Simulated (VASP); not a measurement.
# Ba3OsPd (P6_3/mmc) in VASP: single point with PBE

Aim: the single point of Ba3OsPd with PBE.

Program: VASP 6.6.1. These are calculated values, not measurements. Logs are shortened: lines on timing, memory, paths and dates and some standing lists are left out, and cuts for length are marked.

## (1) The cell of the first run

Symmetry: P6_3/mmc, No. 194, hexagonal system. Conventional cell: a = 8.882 Å, b = 8.882 Å, c = 4.924 Å, α = 90.00°, β = 90.00°, γ = 120.00°. Ba (site symmetry mm2) has 2 Os at 3.22 Å and 2 Pd at 3.29 Å and 6 Ba at 3.59 to 3.92 Å within 4.2 Å. Within 3.3 Å of Pd (site symmetry -3m) lie 2 Pd at 2.46 Å and 6 Ba at 3.29 Å. Os (site symmetry -6m2) has 6 Ba at 3.22 Å within 4.2 Å.

## (2) Single point, PBE

Contents of INCAR:

```
  PREC = Accurate
  ENCUT = 520
  EDIFF = 1E-7
  ISMEAR = 0
  SIGMA = 0.1
  LREAL = F
  LASPH = T
  NELM = 80
  ALGO = Fast
  ISIF = 2
  LWAVE = F
  LCHARG = T
  GGA = PE
  LELF = T
  LVHAR = T
  NBANDS = 59
```

Contents of KPOINTS:

```
Automatic mesh
0
Gamma
  3 3 4
```

Contents of POSCAR:

```
Ba3OsPd
1.0
    8.8820256867      0.0000000000      0.0000000000
   -4.4410128434      7.6920598818      0.0000000000
    0.0000000000      0.0000000000      4.9237989262
Ba Pd Os
6 2 2
Direct
    0.1986394079      0.3972788157      0.2500000000
    0.8013605921      0.1986394079      0.7500000000
    0.8013605921      0.6027211843      0.7500000000
    0.1986394079      0.8013605921      0.2500000000
    0.6027211843      0.8013605921      0.2500000000
    0.3972788157      0.1986394079      0.7500000000
    0.0000000000      0.0000000000      0.5000000000
    0.0000000000      0.0000000000      0.0000000000
    0.3333333333      0.6666666667      0.7500000000
    0.6666666667      0.3333333333      0.2500000000
```

Potentials or basis: VASP PAW PBE potentials, release 64 (Ba_sv, Pd, Os).

The run is started by

```console
$ cat potpaw_PBE.64/Ba_sv/POTCAR potpaw_PBE.64/Pd/POTCAR potpaw_PBE.64/Os/POTCAR > POTCAR
$ mpirun -np 1 vasp_std > vasp.out
```

OUTCAR:

```text
PREC = Accurate
   ENCUT = 520
   EDIFF = 1E-7
   ISMEAR = 0
   LREAL = F
   LASPH = T
   NELM = 80
   ISIF = 2
   GGA = PE

 ion  position               nearest neighbor table
   1  0.199  0.397  0.250-   9 3.22   9 3.22   7 3.29   8 3.29   5 3.59   4 3.59   6 3.92   6 3.92
                             2 3.92   2 3.92
   2  0.801  0.199  0.750-  10 3.22  10 3.22   7 3.29   8 3.29   6 3.59   3 3.59   1 3.92   1 3.92
                             5 3.92   5 3.92
   3  0.801  0.603  0.750-  10 3.22  10 3.22   7 3.29   8 3.29   6 3.59   2 3.59   5 3.92   5 3.92
                             4 3.92   4 3.92
   4  0.199  0.801  0.250-   9 3.22   9 3.22   7 3.29   8 3.29   5 3.59   1 3.59   3 3.92   3 3.92
                             6 3.92   6 3.92
   5  0.603  0.801  0.250-   9 3.22   9 3.22   7 3.29   8 3.29   4 3.59   1 3.59   3 3.92   3 3.92
                             2 3.92   2 3.92
   6  0.397  0.199  0.750-  10 3.22  10 3.22   7 3.29   8 3.29   2 3.59   3 3.59   1 3.92   1 3.92
                             4 3.92   4 3.92
   7  0.000  0.000  0.500-   8 2.46   8 2.46   5 3.29   6 3.29   1 3.29   3 3.29   2 3.29   4 3.29

   8  0.000  0.000  0.000-   7 2.46   7 2.46   5 3.29   6 3.29   1 3.29   3 3.29   2 3.29   4 3.29

   9  0.333  0.667  0.750-   4 3.22   4 3.22   5 3.22   5 3.22   1 3.22   1 3.22
  10  0.667  0.333  0.250-   2 3.22   2 3.22   6 3.22   6 3.22   3 3.22   3 3.22

  LATTYP: Found a hexagonal cell.
 ALAT       =     8.8820256867
 C/A-ratio  =     0.5543554027

  Lattice vectors:

 A1 = (   8.8820256867,   0.0000000000,   0.0000000000)
 A2 = (  -4.4410128434,   7.6920598818,   0.0000000000)
 A3 = (   0.0000000000,   0.0000000000,   4.9237989262)

Analysis of symmetry for initial positions (statically):
=====================================================================
 Subroutine PRICEL returns:
 Original cell was already a primitive cell.

 Routine SETGRP: Setting up the symmetry group for a
 hexagonal supercell.

 Subroutine GETGRP returns: Found 24 space group operations
 (whereof 12 operations were pure point group operations)
 out of a pool of 24 trial point group operations.

The static configuration has the point symmetry D_3d.
 The point group associated with its full space group is D_6h.

Analysis of symmetry for dynamics (positions and initial velocities):
=====================================================================
 Subroutine PRICEL returns:
 Original cell was already a primitive cell.

 Routine SETGRP: Setting up the symmetry group for a
 hexagonal supercell.

 Subroutine GETGRP returns: Found 24 space group operations
 (whereof 12 operations were pure point group operations)
 out of a pool of 24 trial point group operations.

The dynamic configuration has the point symmetry D_3d.
 The point group associated with its full space group is D_6h.

 Subroutine INISYM returns: Found 24 space group operations
 (whereof 12 operations are pure point group operations),
 and found     1 'primitive' translations

----------------------------------------------------------------------------------------

                                     Primitive cell

  volume of cell :     336.3992

  direct lattice vectors                    reciprocal lattice vectors
     8.882025687  0.000000000  0.000000000     0.112586930  0.065002094  0.000000000
    -4.441012843  7.692059882  0.000000000     0.000000000  0.130004188  0.000000000
     0.000000000  0.000000000  4.923798926     0.000000000  0.000000000  0.203095215

  length of vectors
     8.882025687  8.882025687  4.923798926     0.130004188  0.130004188  0.203095215

  position of ions in fractional coordinates (direct lattice)
     0.198639408  0.397278816  0.250000000
     0.801360592  0.198639408  0.750000000
     0.801360592  0.602721184  0.750000000
     0.198639408  0.801360592  0.250000000
     0.602721184  0.801360592  0.250000000
     0.397278816  0.198639408  0.750000000
     0.000000000  0.000000000  0.500000000
     0.000000000  0.000000000  0.000000000
     0.333333333  0.666666667  0.750000000
     0.666666667  0.333333333  0.250000000

  ion indices of the primitive-cell ions
   primitive index   ion index
                 1           1
                 2           2
                 3           3
                 4           4
                 5           5
                 6           6
                 7           7
                 8           8
                 9           9
                10          10

----------------------------------------------------------------------------------------

 KPOINTS: Automatic mesh

Automatic generation of k-mesh.
 Grid dimensions read from file:
 generate k-points for:    3    3    4

 Generating k-lattice:

  Cartesian coordinates                     Fractional coordinates (reciprocal lattice)
     0.037528977  0.021667365  0.000000000     0.333333333  0.000000000  0.000000000
     0.000000000  0.043334729  0.000000000     0.000000000  0.333333333  0.000000000
     0.000000000  0.000000000  0.050773804     0.000000000  0.000000000  0.250000000

  Length of vectors
     0.043334729  0.043334729  0.050773804

  Shift w.r.t. Gamma in fractional coordinates (k-lattice)
     0.000000000  0.000000000  0.000000000

 Subroutine IBZKPT returns following result:
 ===========================================

 Found      9 irreducible k-points:

 Following reciprocal coordinates:
            Coordinates               Weight
  0.000000  0.000000  0.000000      1.000000
  0.333333  0.000000  0.000000      6.000000
  0.333333  0.333333  0.000000      2.000000
  0.000000  0.000000  0.250000      2.000000
  0.333333  0.000000  0.250000     12.000000
  0.333333  0.333333  0.250000      4.000000
  0.000000  0.000000  0.500000      1.000000
  0.333333  0.000000  0.500000      6.000000
  0.333333  0.333333  0.500000      2.000000
   k-points           NKPTS =      9   k-points in BZ     NKDIM =      9   number of bands    NBANDS=     59
   number of dos      NEDOS =    301   number of ions     NIONS =     10
   total plane-waves  NPLWV = 196000
   dimension x,y,z NGX =    70 NGY =   70 NGZ =   40
   dimension x,y,z NGXF=   140 NGYF=  140 NGZF=   80
   ions per type =               6   2   2
   NGX,Y,Z   is equivalent  to a cutoff of  13.10, 13.10, 13.51 a.u.
   NGXF,Y,Z  is equivalent  to a cutoff of  26.20, 26.20, 27.01 a.u.
 SYSTEM =  unknown system
   PREC   = accura    normal or accurate (medium, high low for compatibility)
   ISTART =      0    job   : 0-new  1-cont  2-samecut
   ICHARG =      2    charge: 1-file 2-atom 10-const
   ISPIN  =      1    spin polarized calculation?
   LNONCOLLINEAR =      F non collinear calculations
   LSORBIT =      F    spin-orbit coupling
   LASPH  =      T    aspherical Exc in radial PAW
   ENCUT  =  520.0 eV  38.22 Ry    6.18 a.u.  16.51 16.51  9.16*2*pi/ulx,y,z
   NELM   =     80;   NELMIN=  2; NELMDL= -5     # of ELM steps
   EDIFF  = 0.1E-06   stopping-criterion for ELM
   LREAL  =      F    real-space projection
   EDIFFG = 0.1E-05   stopping-criterion for IOM
   NSW    =      0    number of steps for IOM
   IBRION =     -1    ionic relax: 0-MD 1-quasi-New 2-CG
   NFREE  =      0    steps in history (QN), initial steepest desc. (CG)
   ISIF   =      2    stress and relaxation
   ISYM   =      2    0-nonsym 1-usesym 2-fastsym
   POTIM  = 0.5000    time-step for ionic-motion
   TEBEG  =    0.0;   TEEND  =   0.0 temperature during run
   PSTRESS=    0.0 pullay stress
   NELECT =      96.0000    total number of electrons
   NUPDOWN=      -1.0000    fix difference up-down
   EMIN   =  10.00;   EMAX   =-10.00  energy-range for DOS
   EFERMI =   0.00;   METHOD = LEGACY
   ISMEAR =     0;   SIGMA  =   0.10  broadening in eV -4-tet -1-fermi 0-gaus
   EFERMI_NEDOS =   21; number of points for ismear=-14 and -15
   IALGO  =     68    algorithm
   IMIX   =      4    mixing-type and parameters
     AMIX     =   0.40;   BMIX     =  1.00
     AMIX_MAG =   1.60;   BMIX_MAG =  1.00
  volume/ion in A,a.u.               =      33.64       227.01
  Fermi-wavevector in a.u.,A,eV,Ry     =   1.077822  2.036788 15.805882  1.161700
  Thomas-Fermi vector in A             =   2.213744
   LORBIT       =      0    0 simple, 1 ext, 2 COOP (PROOUT), +10 PAW based schemes
   GGA     = PE    functional components
   LHFCALC =     F    Hartree Fock is set to
   AEXX    =    0.0000 exact exchange contribution
   IVDW    =     0    specifies the selected vdW correction
   LEPSILON=     F    determine dielectric tensor
   LRPA    =     F    only Hartree local field effects (RPA)
 non-spin polarized calculation
 RMM-DIIS sequential band-by-band and
 Gauss-broadening in eV      SIGMA  =   0.10
  energy-cutoff  :      520.00
  volume of cell :      336.40
 maximum number of plane-waves:      9126
 NGX is ok and might be reduce to    70

 number of electron      96.0000012 magnetization

 Free energy of the ion-electron system (eV)
  ---------------------------------------------------
  ext. energy  EPLUGINS =         0.00000000
  ---------------------------------------------------
  free energy    TOTEN  =       -40.67284638 eV

  energy without entropy =      -40.64189653  energy(sigma->0) =      -40.65737146

 E-fermi :   3.4248     XC(G=0):  -9.3161

 val. band max:        3.3124491111   @ k =   0.0000   0.0000   0.0000
 cond. band min:       3.4490881953   @ k =   0.3333   0.0000   0.2500
 fundamental gap:      0.1366390842
 Fermi energy:         3.4247984460

 k-point     1 :       0.0000    0.0000    0.0000
  band No.  band energies     occupation
      1     -24.6764      2.00000
      2     -24.5456      2.00000
      3     -24.5080      2.00000
      4     -24.5080      2.00000
      5     -24.4464      2.00000
      6     -24.4464      2.00000
[... 547 lines left out ...]
     58       5.6657      0.00000
     59       5.7548      0.00000

------------------------ aborting loop because EDIFF is reached ----------------------------------------

  FORCE on cell =-STRESS in cart. coord.  units (eV):
  Direction    XX          YY          ZZ          XY          YZ          ZX
  --------------------------------------------------------------------------------------
  -------------------------------------------------------------------------------------
  Total        1.7372408      1.7372408      1.9958622     -0.0000000     -0.0000000      0.0000000
  in kB        8.2740018      8.2740018      9.5057446     -0.0000000     -0.0000000      0.0000000
  external PRESSURE =       8.6845828 kB  Pullay stress =       0.0000000 kB

 VOLUME and BASIS-vectors are now :
 -----------------------------------------------------------------------------
  energy-cutoff  :      520.00
  volume of cell :      336.40
      direct lattice vectors                 reciprocal lattice vectors
     8.882025687  0.000000000  0.000000000     0.112586930  0.065002094  0.000000000
    -4.441012843  7.692059882  0.000000000     0.000000000  0.130004188  0.000000000
     0.000000000  0.000000000  4.923798926     0.000000000  0.000000000  0.203095215

 POSITION                                       TOTAL-FORCE (eV/Angst)
 -----------------------------------------------------------------------------------
      0.00000      3.05589      1.23095         0.000000     -0.141520      0.000000
      6.23555      1.52795      3.69285         0.122560     -0.070760      0.000000
      4.44101      4.63617      3.69285        -0.000000      0.141520     -0.000000
     -1.79453      6.16411      1.23095        -0.122560      0.070760     -0.000000
      1.79453      6.16411      1.23095         0.122560      0.070760      0.000000
      2.64648      1.52795      3.69285        -0.122560     -0.070760     -0.000000
      0.00000      0.00000      2.46190        -0.000000     -0.000000      0.000000
      0.00000      0.00000      0.00000        -0.000000     -0.000000      0.000000
     -0.00000      5.12804      3.69285        -0.000000     -0.000000      0.000000
      4.44101      2.56402      1.23095        -0.000000     -0.000000     -0.000000
 -----------------------------------------------------------------------------------
    total drift:                                0.000000     -0.000000      0.000000

  FREE ENERGIE OF THE ION-ELECTRON SYSTEM (eV)
  ---------------------------------------------------
  free  energy   TOTEN  =       -40.6728463768 eV

  energy  without entropy=      -40.6418965349  energy(sigma->0) =      -40.65737146
```

Run time: 4 min. Hardware: 1 thread of AMD EPYC 9R45 (Zen 5), shared host; peak memory 0.52 GiB.

Results:

| Quantity | Value |
| --- | --- |
| Free energy | -40.6728 eV |
| Pressure | 0.9 GPa |
| Largest force | 0.142 eV/Å |
| Band gap on the k mesh | zero (bands 48 and 49 overlap by 0.84 eV) |

Forces in eV/Å, atoms in the order of the input:
```
Ba   0.000 -0.142  0.000
Ba   0.123 -0.071  0.000
Ba   0.000  0.142  0.000
Ba  -0.123  0.071  0.000
Ba   0.123  0.071  0.000
Ba  -0.123 -0.071  0.000
Pd   0.000  0.000  0.000
Pd   0.000  0.000  0.000
Os   0.000  0.000  0.000
Os   0.000  0.000  0.000
```

Levels at points of the mesh, in eV from the Fermi level:
```tsv
k point	band 46	band 47	band 48	band 49	band 50	band 51
(0.00, 0.00, 0.00)	-0.63	-0.57	-0.11	-0.11	0.57	0.57
(0.00, 0.00, 0.50)	-0.54	-0.54	-0.54	1.06	1.06	1.06
```

Caveat: spin-orbit coupling is left out, which moves the levels of the heavy elements.

The gap in the log of VASP goes by the Fermi energy; the results here count the filled bands.